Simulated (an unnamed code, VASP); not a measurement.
# Sc3Al: VASP beside the unnamed code

```
Sc Al
1.0
     4.51373    0.00000    0.00000
     0.00000    4.51373    0.00000
     0.00000    0.00000    4.51373
Sc Al
3 1
Direct
  0.50000 0.00000 0.50000
  0.00000 0.50000 0.50000
  0.50000 0.50000 0.00000
  0.00000 0.00000 0.00000
```

Alike in both runs: task single point; functional r2SCAN; k mesh 10 × 10 × 10; occupations gaussian, width 0.1 eV; no spin polarisation.

|  | VASP | unnamed code |
| --- | --- | --- |
| version | VASP 6.6.1 | unnamed code |
| potentials or method | VASP PAW PBE potentials, release 64 (Sc_sv, Al) | scalar-relativistic, plane waves, PAW |
| plane-wave cutoff (eV) | 520 | 500 |
| valence electrons in the cell | 36 | 36 |

|  | VASP | unnamed code | unnamed code less VASP |
| --- | --- | --- | --- |
| gap on the k mesh at the Fermi level (eV) | none | none | - |
| pressure (GPa) | -3.3 | -3.4 | -0.14 |

VASP's potentials were made for PBE, not for r2SCAN. A gap of «none» marks a metal or a gap that the smearing closes.

Cost of the runs:

|  | VASP | unnamed code |
| --- | --- | --- |
| wall time | not given | 46 s |
| run on | 1 core | 1 thread |
| processor | Intel Xeon 8259CL | AMD EPYC 7571 |
| launch command | `mpirun -np 1 vasp_std > vasp.out` | `dft run input.yaml --threads 1 --pin off --max-ram 2560MiB --backend cpu --events-out ev --progress --plain --runs-dir out` |

Each run was timed once on a shared host, so it is rough. A time includes anything else that the run computed. The unnamed code was a development build. These times show the scale of the cost.
